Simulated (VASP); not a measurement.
Write the native input for VASP 6.6.1 that does the following.

```yaml
Task: single point
Functional: PBEsol
Potentials_or_basis: VASP PAW PBE potentials, release 64 (Al, Cu)
Cutoff: 520 eV
k_mesh: 2 × 2 × 2
Occupations: gaussian, width 0.15 eV
Spin: no spin polarisation
Dipole_correction: no
Further_INCAR_settings: LREAL = Auto; ALGO = Normal; EDIFF = 1e-06; NBANDS = 76
```

The structure of Al32Cu (a cell with a defect) lies in POSCAR:

```
Al32Cu
1.0
    8.1000000000      0.0000000000      0.0000000000
    0.0000000000      8.1000000000      0.0000000000
    0.0000000000      0.0000000000      8.1000000000
Al Cu
32 1
Direct
    0.5034665432     -0.0029644444     -0.0033416049
    0.7504297531      0.2502682716     -0.0096653086
    0.7504453086     -0.0095248148      0.2498322222
   -0.0032839506     -0.0032938272     -0.0036539506
    0.2497602469      0.2497722222     -0.0395619753
    0.5030964198      0.5030837037     -0.0029667901
    0.7501667901      0.7501600000     -0.0034277778
    0.2498359259     -0.0381440741      0.2500916049
    0.5399864198      0.2497602469      0.2501428395
    0.7504261728      0.5097070370      0.2498433333
    0.5036529630     -0.0031630864      0.5032476543
    0.7504419753      0.2502791358      0.5095583951
    0.7501888889     -0.0029218519      0.7498955556
   -0.0029712346      0.5034703704     -0.0033579012
    0.2502803704      0.7504107407     -0.0096644444
   -0.0381007407      0.2498475309      0.2500900000
    0.2497491358      0.5399432099      0.2501420988
    0.5097098765      0.7504069136      0.2498435802
   -0.0034375309     -0.0034470370      0.5035272840
    0.2498100000      0.2498201235      0.5385033333
    0.5033276543      0.5033153086      0.5029056790
    0.7501838272      0.7501762963      0.5030630864
    0.2502948148     -0.0095123457      0.7497481481
    0.5096918519      0.2502628395      0.7497583951
    0.7501603704      0.5035412346      0.7499114815
   -0.0095214815      0.7504258025      0.2498320988
   -0.0031680247      0.5036550617      0.5032625926
    0.2502917284      0.7504222222      0.5095580247
   -0.0095093827      0.2502824691      0.7497479012
    0.2502751852      0.5096882716      0.7497582716
    0.5035537037      0.7501532099      0.7499118519
   -0.0029065432      0.7501816049      0.7498951852
    0.2510207407      0.2509737037      0.2494339506
```

One way to write it, as run:

INCAR

```
PREC     = Accurate       # precision mode
ENCUT    = 520            # plane-wave cutoff, eV
EDIFF    = 1E-6           # SCF threshold, eV
ISMEAR   = 0              # smearing method
SIGMA    = 0.15           # smearing width, eV
LREAL    = Auto         
LASPH    = True           # aspherical terms in the spheres
NELM     = 60             # most SCF steps
ALGO     = Normal         # electronic algorithm
ISIF     = 2              # what is computed and relaxed
LWAVE    = False          # write WAVECAR
LCHARG   = True           # write CHGCAR
GGA      = PS             # functional
LELF     = True           # ELF
LVHAR    = True         
NBANDS   = 76             # bands
```

KPOINTS

```
regular mesh
0
Gamma
  2 2 2
```

Potentials or basis: VASP PAW PBE potentials, release 64 (Al, Cu).

Launch:

```bash
$ cat potpaw_PBE.64/Al/POTCAR potpaw_PBE.64/Cu/POTCAR > POTCAR
$ mpirun -np 1 vasp_std > vasp.out
```

It gave:

- Pressure: 1.3 GPa
- Largest force: 0.034 eV/Å
- Band gap on the k mesh: zero (an odd number of electrons rules out a gap without spin polarisation)

Caveat: the k points lie up to 0.39 Å⁻¹ apart, too coarse for converged energies and pressures of a metal; the PAW data sets were made with another functional, which shifts forces and pressure a little.

Run time: 10 min on 1 thread of Intel(R) Xeon(R) Platinum 8259CL CPU @ 2.50GHz (Skylake/Cascade Lake), on a shared host, peak memory 0.58 GiB.
